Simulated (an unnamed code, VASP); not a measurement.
## CuCl: VASP beside the unnamed code

POSCAR

```
CuCl
1.0
    0.0000000000      2.7100000000      2.7100000000
    2.7100000000      0.0000000000      2.7100000000
    2.7100000000      2.7100000000      0.0000000000
Cu Cl
1 1
Direct
    0.0063913314      0.0063913314      0.0063913314
    0.2500000000      0.2500000000      0.2500000000
```

Contents of INCAR.step1:

```
  PREC = Accurate
  ENCUT = 520
  EDIFF = 1E-5
  ISMEAR = -1
  SIGMA = 0.05
  LREAL = F
  LASPH = T
  NELM = 120
  ALGO = Normal
  ISIF = 2
  LWAVE = T
  LCHARG = F
  NBANDS = 16
  GGA = PE
  GGA_COMPAT = F
```

File INCAR.step2:

```
  PREC = Accurate
  ENCUT = 520
  EDIFF = 1E-6
  ISMEAR = -1
  SIGMA = 0.05
  LREAL = F
  LASPH = T
  NELM = 120
  ALGO = Normal
  ISIF = 2
  LWAVE = F
  LCHARG = F
  GGA = PE
  LHFCALC = T
  AEXX = 0.25
  PRECFOCK = Normal
  NBANDS = 16
  ISTART = 1
  GGA_COMPAT = F
```

KPOINTS

```
regular mesh
0
Gamma
  4 4 4
```

Input for the unnamed code:

```yaml
crystal:
  lattice:
    - [0.0, 2.71, 2.71]
    - [2.71, 0.0, 2.71]
    - [2.71, 2.71, 0.0]
  atoms:
    - { symbol: Cu, position: [0.0063913314, 0.0063913314, 0.0063913314] }
    - { symbol: Cl, position: [0.25, 0.25, 0.25] }
kpoints:
  mp_grid: { grid: [4, 4, 4] }
hamiltonian:
  xc: pbe0
  pseudopotentials:
    kind: all_electron
    relativity: scalar
    datasets: crystal
    dataset_attempts: all
    nuclear_model: point
scf:
  occupations: { method: fermi_dirac, width: 0.05 }
  convergence: { dr2_threshold: "1e-9 eV" }
  max_iter: 400
  lower_state_search: "off"
output:
  forces: true
  stress: true
```

Alike in both runs: task single point; functional PBE0; k mesh 4 × 4 × 4; occupations fermi-dirac, width 0.05 eV; no spin polarisation.

```csv
,VASP,unnamed code
version,VASP 6.6.1,unnamed-code development build
potentials or method,"VASP PAW PBE potentials, release 64 (Cu, Cl), cutoff 520 eV","plane waves, all-electron PAW datasets generated for the crystal"
```

VASP gave:

```
gap on the k mesh at the Fermi level (eV) : 3.03
rms of the force components (eV/Å)        : 0.085
```

Q: Estimate the unnamed code's values.

A: gap on the k mesh at the Fermi level (eV): 3.04; rms of the force components (eV/Å): 0.085.

Atom by atom the forces differ by 0.000 eV/Å (rms over components). The unnamed code ran all-electron here, and VASP with PAW potentials.

The k mesh is coarse, so the values compare programs but aren't converged.

Command: `mpirun -np 1 vasp_std > vasp.out`.
